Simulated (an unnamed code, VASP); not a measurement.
## ScAl: VASP beside the unnamed code

```
CELL_PARAMETERS angstrom
3.30213 0.00000 0.00000
0.00000 3.30213 0.00000
0.00000 0.00000 3.30213
ATOMIC_POSITIONS crystal
Sc 0.50000 0.50000 0.50000
Al 0.00000 0.00000 0.00000
```

Change from the starting cell: volume scaled by 0.9405.

Alike in both runs: task single point; functional LDA; k mesh 10 × 10 × 10; occupations fermi-dirac, width 0.05 eV; no spin polarisation.

```csv
,VASP,unnamed code
version,VASP 6.6.1,unnamed code
potentials or method,"VASP PAW LDA potentials, release 64 (Sc_sv, Al), cutoff 520 eV","all-electron LAPW, scalar-relativistic"
```

```tsv
	VASP	unnamed code	unnamed code less VASP
pressure (GPa)	0.6	0.4	-0.22
```

LDA's correlation is that of Perdew and Zunger in VASP and of Perdew and Wang (1992) in the unnamed code. The unnamed code ran all-electron here, and VASP with PAW potentials.
